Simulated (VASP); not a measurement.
BAs: single point with PBE

The system is BAs, a slab with vacuum.

```
B As
1.0
     3.36571    0.00000    0.00000
    -1.68285    2.91479    0.00000
     0.00000    0.00000   24.60000
B As
1 1
Cartesian
  0.0000 1.9432 8.1999
  1.6829 0.9716 8.2001
```

| Item | Value |
| --- | --- |
| Program | VASP 6.6.1 |
| Task | single point |
| Functional | PBE |
| Potentials or basis | VASP PAW PBE potentials, release 64 (B, As) |
| Cutoff | 420 eV |
| k mesh | 6 × 6 × 1 |
| Occupations | fermi-dirac, width 0.02 eV |
| Spin | non-collinear spin, zero start, spin-orbit coupling |
| Starting moments | [[0.0, 0.0, 0.0], [0.0, 0.0, 0.0]] μB |

* Net moment: 0.00 μB per cell
* Valence electrons inside the program's atomic spheres: B 1.85; As 2.96

Moments on the atoms (μB; x, y, z):
```
B   0.00 0.00 0.00
As  0.00 0.00 0.00
```

Wall time 3.2 min on 1 thread of Intel(R) Xeon(R) Processor (Emerald Rapids), on a shared host, peak memory 0.71 GiB.
